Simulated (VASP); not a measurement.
Sb7S: single point with PBE

Sb7S:

```
Sb S
1.0
     8.51763    0.00000    0.00000
    -4.25881    7.37648    0.00000
     0.00000    0.00000    5.18436
Sb S
7 1
Direct
  0.79372 0.56553 0.50000
  0.43447 0.22819 0.50000
  0.77181 0.20628 0.50000
  0.56553 0.79372 0.50000
  0.22819 0.43447 0.50000
  0.20628 0.77181 0.50000
  0.00000 0.00000 0.50000
  0.00000 0.00000 0.00000
```

The cell was generated, and may not be a known phase.

* Program: VASP 6.6.1
* Task: single point
* Functional: PBE
* Potentials or basis: VASP PAW PBE potentials, release 64 (Sb, S)
* Cutoff: 500 eV
* k mesh: 3 × 3 × 3
* Occupations: gaussian, width 0.2 eV
* Spin: no spin polarisation

- Pressure: -0.3 GPa
- Largest force: 0.047 eV/Å
- Band gap on the k mesh: zero (an odd number of electrons rules out a gap without spin polarisation)

Forces in eV/Å, atoms in the order of the input:
```
Sb   0.042 -0.022  0.000
Sb  -0.002  0.047  0.000
Sb  -0.040 -0.025  0.000
Sb  -0.040  0.025  0.000
Sb   0.042  0.022  0.000
Sb  -0.002 -0.047  0.000
Sb   0.000  0.000  0.000
S    0.000  0.000  0.000
```

Stress tensor (GPa, compression positive):
```
-0.40  0.00  0.00
 0.00 -0.40  0.00
 0.00  0.00 -0.05
```

Levels at points of the mesh, in eV from the Fermi level:
| k point | band 17 | band 18 | band 19 | band 20 | band 21 | band 22 | band 23 | band 24 |
| --- | --- | --- | --- | --- | --- | --- | --- | --- |
| (0.00, 0.00, 0.00) | -0.89 | -0.89 | -0.58 | -0.50 | -0.02 | -0.02 | 0.79 | 0.79 |

Run time: 120 s on 1 thread of Intel(R) Xeon(R) Processor (Emerald Rapids), with other jobs on the host, peak memory 0.4 GiB.

Caveat: the k points lie up to 0.40 Å⁻¹ apart, too coarse for converged energies and pressures of a metal; spin-orbit coupling is left out, which moves the levels of the heavy elements; an odd number of electrons without spin polarisation forces a metal; a magnetic or distorted state may lie lower.
